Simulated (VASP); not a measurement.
# Ho3O (Pm-3m) in VASP: a series of runs

The runs below take Ho3O through single point, with PBE.

All numbers are computed with VASP 6.6.1; they aren't measurements. Logs are shortened: lines on timing, memory, paths and dates and some standing lists are left out, and cuts for length are marked.

## Step 1: The cell of the first run

Symmetry: Pm-3m, No. 221, cubic system. The conventional cell has a = 4.568 Å, b = 4.568 Å, c = 4.568 Å, α = 90.00°, β = 90.00°, γ = 90.00°. Ho (site symmetry 4/mmm) has 8 Ho at 3.23 Å and 4 O at 3.23 Å within 4.2 Å. O (site symmetry m-3m) has 12 Ho at 3.23 Å within 4.2 Å.

The cell was generated, and may not be a known phase.

## Step 2: Single point, PBE

INCAR

```
SYSTEM = Ho3O
PREC = Accurate
ENCUT = 600
EDIFF = 1E-6
ISMEAR = 0
SIGMA = 0.1
LREAL = .FALSE.
LASPH = .TRUE.
NELM = 200
ALGO = Normal
ISIF = 2
LWAVE = .FALSE.
LCHARG = .FALSE.
GGA = PE
NBANDS = 43
GGA_COMPAT = .FALSE.
LMAXMIX = 6
```

KPOINTS

```
Automatic mesh
0
G
  4 4 4
  0 0 0
```

POSCAR

```
Ho3O
1.0
    0.0000000000      4.5679826459      4.5679826459
    4.5679826459      0.0000000000      4.5679826459
    4.5679826459      4.5679826459      0.0000000000
Ho O
6 2
Direct
    0.7499999504      0.2500000496      0.2500000496
    0.2500000496      0.7499999504      0.7499999504
    0.2500000496      0.7499999504      0.2500000496
    0.7499999504      0.2500000496      0.7499999504
    0.2500000496      0.2500000496      0.7499999504
    0.7499999504      0.7499999504      0.2500000496
    0.2500000000      0.2500000000      0.2500000000
    0.7500000000      0.7500000000      0.7500000000
```

Potentials or basis: VASP PAW PBE potentials, release 64 (Ho_3, O), 4f in core.

The run is started by

```bash
cat potpaw_PBE.64/Ho_3/POTCAR potpaw_PBE.64/O/POTCAR > POTCAR
mpirun -np 1 vasp_std > vasp.out
```

OUTCAR:

```text
SYSTEM = Ho3O
   PREC = Accurate
   ENCUT = 600
   EDIFF = 1E-6
   ISMEAR = 0
   LREAL = .FALSE.
   LASPH = .TRUE.
   NELM = 200
   ISIF = 2
   GGA = PE

 ion  position               nearest neighbor table
   1  0.750  0.250  0.250-   3 3.23   4 3.23   5 3.23   6 3.23   5 3.23   3 3.23   4 3.23   6 3.23

   2  0.250  0.750  0.750-   3 3.23   4 3.23   5 3.23   6 3.23   5 3.23   3 3.23   4 3.23   6 3.23

   3  0.250  0.750  0.250-   1 3.23   2 3.23   5 3.23   6 3.23   5 3.23   2 3.23   1 3.23   6 3.23

   4  0.750  0.250  0.750-   1 3.23   2 3.23   5 3.23   6 3.23   2 3.23   1 3.23   5 3.23   6 3.23

   5  0.250  0.250  0.750-   1 3.23   2 3.23   3 3.23   4 3.23   3 3.23   2 3.23   1 3.23   4 3.23

   6  0.750  0.750  0.250-   1 3.23   2 3.23   3 3.23   4 3.23   3 3.23   2 3.23   1 3.23   4 3.23

   7  0.250  0.250  0.250-
   8  0.750  0.750  0.750-

  LATTYP: Found a face centered cubic cell.
 ALAT       =     9.1359652918

  Lattice vectors:

 A1 = (   0.0000000000,   4.5679826459,   4.5679826459)
 A2 = (   4.5679826459,   0.0000000000,   4.5679826459)
 A3 = (   4.5679826459,   4.5679826459,   0.0000000000)

Analysis of symmetry for initial positions (statically):
=====================================================================
 Subroutine PRICEL returns following result:

  LATTYP: Found a simple cubic cell.
 ALAT       =     4.5679826459

  Lattice vectors:

 A1 = (  -4.5679826459,   0.0000000000,   0.0000000000)
 A2 = (   0.0000000000,   0.0000000000,   4.5679826459)
 A3 = (   0.0000000000,   4.5679826459,   0.0000000000)

   2 primitive cells build up your supercell.

 Routine SETGRP: Setting up the symmetry group for a
 face centered cubic supercell.

 Subroutine GETGRP returns: Found 48 space group operations
 (whereof 48 operations were pure point group operations)
 out of a pool of 48 trial point group operations.

The static configuration has the point symmetry O_h .

Analysis of symmetry for dynamics (positions and initial velocities):
=====================================================================
 Subroutine PRICEL returns following result:

  LATTYP: Found a simple cubic cell.
 ALAT       =     4.5679826459

  Lattice vectors:

 A1 = (  -4.5679826459,   0.0000000000,   0.0000000000)
 A2 = (   0.0000000000,   0.0000000000,   4.5679826459)
 A3 = (   0.0000000000,   4.5679826459,   0.0000000000)

   2 primitive cells build up your supercell.

 Routine SETGRP: Setting up the symmetry group for a
 face centered cubic supercell.

 Subroutine GETGRP returns: Found 48 space group operations
 (whereof 48 operations were pure point group operations)
 out of a pool of 48 trial point group operations.

The dynamic configuration has the point symmetry O_h .

 Subroutine INISYM returns: Found 48 space group operations
 (whereof 48 operations are pure point group operations),
 and found     2 'primitive' translations

----------------------------------------------------------------------------------------

                                     Primitive cell

  volume of cell :      95.3177

  direct lattice vectors                    reciprocal lattice vectors
    -4.567982646  0.000000000  0.000000000    -0.218915017  0.000000000  0.000000000
     0.000000000  0.000000000  4.567982646     0.000000000  0.000000000  0.218915017
     0.000000000  4.567982646  0.000000000     0.000000000  0.218915017  0.000000000

  length of vectors
     4.567982646  4.567982646  4.567982646     0.218915017  0.218915017  0.218915017

  position of ions in fractional coordinates (direct lattice)
     0.499999901  0.000000000  0.000000000
     0.000000000  0.000000000  0.499999901
     0.000000000  0.499999901  0.000000000
     0.500000000  0.500000000  0.500000000

  ion indices of the primitive-cell ions
   primitive index   ion index
                 1           1
                 2           4
                 3           6
                 4           7

----------------------------------------------------------------------------------------

 KPOINTS: Automatic mesh

Automatic generation of k-mesh.
 Grid dimensions read from file:
 generate k-points for:    4    4    4

 Generating k-lattice:

  Cartesian coordinates                     Fractional coordinates (reciprocal lattice)
    -0.027364377  0.027364377  0.027364377     0.250000000  0.000000000  0.000000000
     0.027364377 -0.027364377  0.027364377     0.000000000  0.250000000  0.000000000
     0.027364377  0.027364377 -0.027364377     0.000000000  0.000000000  0.250000000

  Length of vectors
     0.047396492  0.047396492  0.047396492

  Shift w.r.t. Gamma in fractional coordinates (k-lattice)
     0.000000000  0.000000000  0.000000000

 Subroutine IBZKPT returns following result:
 ===========================================

 Found      8 irreducible k-points:

 Following reciprocal coordinates:
            Coordinates               Weight
  0.000000  0.000000  0.000000      1.000000
  0.250000  0.000000  0.000000      8.000000
  0.500000  0.000000  0.000000      4.000000
  0.250000  0.250000  0.000000      6.000000
  0.500000  0.250000  0.000000     24.000000
 -0.250000  0.250000  0.000000     12.000000
  0.500000  0.500000  0.000000      3.000000
 -0.250000  0.500000  0.250000      6.000000
   k-points           NKPTS =      8   k-points in BZ     NKDIM =      8   number of bands    NBANDS=     43
   number of dos      NEDOS =    301   number of ions     NIONS =      8
   total plane-waves  NPLWV = 157464
   dimension x,y,z NGX =    54 NGY =   54 NGZ =   54
   dimension x,y,z NGXF=   108 NGYF=  108 NGZF=  108
   ions per type =               6   2
   NGX,Y,Z   is equivalent  to a cutoff of  13.90, 13.90, 13.90 a.u.
   NGXF,Y,Z  is equivalent  to a cutoff of  27.79, 27.79, 27.79 a.u.
 SYSTEM =  Ho3O
   PREC   = accura    normal or accurate (medium, high low for compatibility)
   ISTART =      0    job   : 0-new  1-cont  2-samecut
   ICHARG =      2    charge: 1-file 2-atom 10-const
   ISPIN  =      1    spin polarized calculation?
   LNONCOLLINEAR =      F non collinear calculations
   LSORBIT =      F    spin-orbit coupling
   LASPH  =      T    aspherical Exc in radial PAW
   ENCUT  =  600.0 eV  44.10 Ry    6.64 a.u.  12.90 12.90 12.90*2*pi/ulx,y,z
   NELM   =    200;   NELMIN=  2; NELMDL= -5     # of ELM steps
   EDIFF  = 0.1E-05   stopping-criterion for ELM
   LREAL  =      F    real-space projection
   EDIFFG = 0.1E-04   stopping-criterion for IOM
   NSW    =      0    number of steps for IOM
   IBRION =     -1    ionic relax: 0-MD 1-quasi-New 2-CG
   NFREE  =      0    steps in history (QN), initial steepest desc. (CG)
   ISIF   =      2    stress and relaxation
   ISYM   =      2    0-nonsym 1-usesym 2-fastsym
   POTIM  = 0.5000    time-step for ionic-motion
   TEBEG  =    0.0;   TEEND  =   0.0 temperature during run
   PSTRESS=    0.0 pullay stress
   NELECT =      66.0000    total number of electrons
   NUPDOWN=      -1.0000    fix difference up-down
   EMIN   =  10.00;   EMAX   =-10.00  energy-range for DOS
   EFERMI =   0.00;   METHOD = LEGACY
   ISMEAR =     0;   SIGMA  =   0.10  broadening in eV -4-tet -1-fermi 0-gaus
   EFERMI_NEDOS =   21; number of points for ismear=-14 and -15
   IALGO  =     38    algorithm
   IMIX   =      4    mixing-type and parameters
     AMIX     =   0.40;   BMIX     =  1.00
     AMIX_MAG =   1.60;   BMIX_MAG =  1.00
  volume/ion in A,a.u.               =      23.83       160.81
  Fermi-wavevector in a.u.,A,eV,Ry     =   1.149534  2.172304 17.979115  1.321428
  Thomas-Fermi vector in A             =   2.286203
   LORBIT       =      0    0 simple, 1 ext, 2 COOP (PROOUT), +10 PAW based schemes
   GGA     = PE    functional components
   LHFCALC =     F    Hartree Fock is set to
   AEXX    =    0.0000 exact exchange contribution
   IVDW    =     0    specifies the selected vdW correction
   LEPSILON=     F    determine dielectric tensor
   LRPA    =     F    only Hartree local field effects (RPA)
 non-spin polarized calculation
 Gauss-broadening in eV      SIGMA  =   0.10
  energy-cutoff  :      600.00
  volume of cell :      190.64
 maximum number of plane-waves:      6394
 NGX is ok and might be reduce to    54

 number of electron      66.0000002 magnetization

 Free energy of the ion-electron system (eV)
  ---------------------------------------------------
  ext. energy  EPLUGINS =         0.00000000
  ---------------------------------------------------
  free energy    TOTEN  =       -36.00420649 eV

  energy without entropy =      -35.96239423  energy(sigma->0) =      -35.98330036

 E-fermi :   3.2996     XC(G=0): -10.1793

 val. band max:        3.2654799281   @ k =   0.2500   0.2500   0.0000
 cond. band min:       3.3590907835   @ k =   0.2500   0.0000   0.0000
 fundamental gap:      0.0936108553
 Fermi energy:         3.2996152807

 k-point     1 :       0.0000    0.0000    0.0000
  band No.  band energies     occupation
      1     -21.3827      2.00000
      2     -21.1577      2.00000
      3     -21.1577      2.00000
      4     -21.1577      2.00000
      5     -21.1513      2.00000
      6     -21.1513      2.00000
[... 35 lines left out ...]
     42       6.7446      0.00000
     43       6.7609      0.00000

 k-point     2 :       0.2500    0.0000    0.0000
  band No.  band energies     occupation
      1     -21.2904      2.00000
      2     -21.1713      2.00000
      3     -21.0882      2.00000
      4     -21.0882      2.00000
      5     -21.0866      2.00000
      6     -21.0592      2.00000
[... 35 lines left out ...]
     42       6.1100      0.00000
     43       6.5802      0.00000

 k-point     3 :       0.5000    0.0000    0.0000
  band No.  band energies     occupation
      1     -21.2075      2.00000
      2     -21.2075      2.00000
      3     -20.9654      2.00000
      4     -20.9654      2.00000
      5     -20.9654      2.00000
      6     -20.9654      2.00000
[... 35 lines left out ...]
     42       5.4501      0.00000
     43       5.4601      0.00000

 k-point     4 :       0.2500    0.2500    0.0000
  band No.  band energies     occupation
      1     -21.2361      2.00000
      2     -21.1556      2.00000
      3     -21.0851      2.00000
      4     -21.0851      2.00000
      5     -21.0518      2.00000
      6     -21.0343      2.00000
[... 35 lines left out ...]
     42       6.3255      0.00000
     43       6.3708      0.00000

 k-point     5 :       0.5000    0.2500    0.0000
  band No.  band energies     occupation
      1     -21.1450      2.00000
      2     -21.0982      2.00000
      3     -21.0522      2.00000
      4     -20.9493      2.00000
      5     -20.9284      2.00000
      6     -20.8980      2.00000
[... 35 lines left out ...]
     42       5.2308      0.00000
     43       5.5873      0.00000

 k-point     6 :      -0.2500    0.2500    0.0000
  band No.  band energies     occupation
      1     -21.1698      2.00000
      2     -21.1315      2.00000
      3     -21.0631      2.00000
      4     -21.0142      2.00000
      5     -21.0093      2.00000
      6     -20.9021      2.00000
[... 35 lines left out ...]
     42       5.4193      0.00000
     43       6.0437      0.00000

 k-point     7 :       0.5000    0.5000    0.0000
  band No.  band energies     occupation
      1     -21.1599      2.00000
      2     -20.9988      2.00000
      3     -20.9812      2.00000
      4     -20.9812      2.00000
      5     -20.8579      2.00000
      6     -20.7609      2.00000
[... 35 lines left out ...]
     42       5.0111      0.00000
     43       5.1218      0.00000

 k-point     8 :      -0.2500    0.5000    0.2500
  band No.  band energies     occupation
      1     -21.0491      2.00000
      2     -21.0491      2.00000
      3     -20.9930      2.00000
      4     -20.9930      2.00000
      5     -20.8940      2.00000
      6     -20.8940      2.00000
[... 35 lines left out ...]
     42       5.0060      0.00000
     43       5.0126      0.00000

------------------------ aborting loop because EDIFF is reached ----------------------------------------

  FORCE on cell =-STRESS in cart. coord.  units (eV):
  Direction    XX          YY          ZZ          XY          YZ          ZX
  --------------------------------------------------------------------------------------
  -------------------------------------------------------------------------------------
  Total        0.5504217      0.5504217      0.5504217     -0.0000000      0.0000000      0.0000000
  in kB        4.6259696      4.6259696      4.6259696     -0.0000000      0.0000000      0.0000000
  external PRESSURE =       4.6259696 kB  Pullay stress =       0.0000000 kB

 VOLUME and BASIS-vectors are now :
 -----------------------------------------------------------------------------
  energy-cutoff  :      600.00
  volume of cell :      190.64
      direct lattice vectors                 reciprocal lattice vectors
     0.000000000  4.567982646  4.567982646    -0.109457509  0.109457509  0.109457509
     4.567982646  0.000000000  4.567982646     0.109457509 -0.109457509  0.109457509
     4.567982646  4.567982646  0.000000000     0.109457509  0.109457509 -0.109457509

 POSITION                                       TOTAL-FORCE (eV/Angst)
 -----------------------------------------------------------------------------------
      2.28399      4.56798      4.56798         0.000000     -0.000000     -0.000000
      6.85197      4.56798      4.56798        -0.000000     -0.000000     -0.000000
      4.56798      2.28399      4.56798         0.000000      0.000000     -0.000000
      4.56798      6.85197      4.56798         0.000000     -0.000000     -0.000000
      4.56798      4.56798      2.28399         0.000000     -0.000000      0.000000
      4.56798      4.56798      6.85197         0.000000     -0.000000     -0.000000
      2.28399      2.28399      2.28399         0.000000     -0.000000     -0.000000
      6.85197      6.85197      6.85197         0.000000      0.000000     -0.000000
 -----------------------------------------------------------------------------------
    total drift:                               -0.000000     -0.000000      0.000000

  FREE ENERGIE OF THE ION-ELECTRON SYSTEM (eV)
  ---------------------------------------------------
  free  energy   TOTEN  =       -36.0042064892 eV

  energy  without entropy=      -35.9623942332  energy(sigma->0) =      -35.98330036
```

Run time: 81 s. Hardware: 1 thread of AMD EPYC 9R45 (Zen 5), shared host; peak memory 0.38 GiB.

What came out:

- Free energy: -36.0042 eV
- Pressure: 0.5 GPa
- Band gap on the k mesh: zero (bands 33 and 34 overlap by 1.28 eV)

Levels at points of the mesh, in eV from the Fermi level:
| k point | band 29 | band 30 | band 31 | band 32 | band 33 | band 34 | band 35 | band 36 | band 37 | band 38 |
| --- | --- | --- | --- | --- | --- | --- | --- | --- | --- | --- |
| (0.00, 0.00, 0.00) | -1.84 | -1.84 | -1.69 | -1.12 | -1.12 | -0.71 | -0.71 | -0.71 | -0.33 | 1.73 |
| (0.50, 0.00, 0.00) | -0.30 | -0.30 | -0.30 | -0.30 | -0.10 | -0.10 | 0.29 | 0.29 | 1.04 | 1.04 |
| (0.50, 0.50, 0.00) | -0.74 | -0.26 | -0.26 | -0.25 | 0.39 | 0.53 | 0.72 | 1.30 | 1.59 | 1.60 |

Caveat: spin-orbit coupling is left out, which moves the levels of the heavy elements; the 4f electrons are frozen in the core, so they carry no moment and show no levels; the run has no spin polarisation. With open d or f shells a metallic result of PBE can be an artefact of self-interaction; +U or a hybrid may open a gap.

(Part 1 of 2 ends here.)

The gap in the log of VASP goes by the Fermi energy; the results here count the filled bands.